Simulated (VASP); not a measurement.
SnTeO, 3 atoms in the cell. The cell holds a slab with vacuum, 3 atoms: a = 3.310 Å, b = 3.310 Å, c = 32.007 Å, α = 90.00°, β = 90.00°, γ = 120.00°. 

* Program: VASP 6.6.1
* Task: single point
* Functional: r2SCAN
* Potentials or basis: VASP PAW PBE potentials, release 64 (Sn_d, O, Te)
* Cutoff: 580 eV
* k mesh: 6 × 6 × 1
* Occupations: fermi-dirac, width 0.02 eV
* Spin: no spin polarisation
* Dipole correction: yes
* Further INCAR settings: ALGO = Normal; EDIFF = 1e-06; NBANDS = 20

Potentials or basis: VASP PAW PBE potentials, release 64 (Sn_d, O, Te).

Command:

```console
$ cat potpaw_PBE.64/Sn_d/POTCAR potpaw_PBE.64/O/POTCAR potpaw_PBE.64/Te/POTCAR > POTCAR
$ cp INCAR.step1 INCAR
$ mpirun -np 1 vasp_std > vasp.out
$ cp INCAR.step2 INCAR
$ mpirun -np 1 vasp_std > vasp.out
```

Hardware: 1 thread of Intel Xeon 8481C, on a shared host.

How long does it take, and how much memory?

Run time: 14 min on 1 thread of Intel Xeon 8481C (shared host), peak memory 0.54 GiB. Counts: k points 7.
